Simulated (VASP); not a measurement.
Here is a VASP 6.6.1 calculation.

File INCAR:

```
ALGO = Normal
EDIFF = 1E-7
ENCUT = 520
GGA = PS
ISIF = 2
ISMEAR = 1
LASPH = T
LCHARG = T
LELF = T
LREAL = F
LVHAR = T
LWAVE = F
NBANDS = 21
NELM = 60
PREC = Accurate
SIGMA = 0.05
```

The input KPOINTS:

```
k-points
0
Gamma
  11 11 6
```

POSCAR

```
Ge
1.0
    1.5140473828     -2.6400212384      0.0000000000
    1.5140473828      2.6400212384      0.0000000000
    0.0000000000      0.0000000000      4.8101948234
Ge
2
Direct
    0.6665500000      0.3334500000      0.2500000000
    0.3334500000      0.6665500000      0.7500000000
```

Potentials or basis: VASP PAW PBE potentials, release 64 (Ge_d).

The run is started by

```console
$ cat potpaw_PBE.64/Ge_d/POTCAR > POTCAR
$ mpirun -np 1 vasp_std > vasp.out
```

Q: Estimate the pressure.

A: -3.1 GPa.

Q: What does it give for the band gap on the k mesh?

A: Zero (bands 14 and 15 overlap by 8.85 eV).

Q: Estimate the largest force.

A: 0.016 eV/Å.

Stress tensor (GPa, compression positive):
```
-5.84  0.00  0.00
 0.00 -4.43  0.00
 0.00  0.00  0.95
```

Caveat: the stress differs along the axes, from -6 to 1 GPa; the PAW data sets were made with another functional, which shifts forces and pressure a little.

Cost: the PBEsol single point behind this (2 atoms in its input) took 28 s of wall time on one MPI rank of Intel Xeon 6975P-C (Granite Rapids). The host was shared with other jobs.
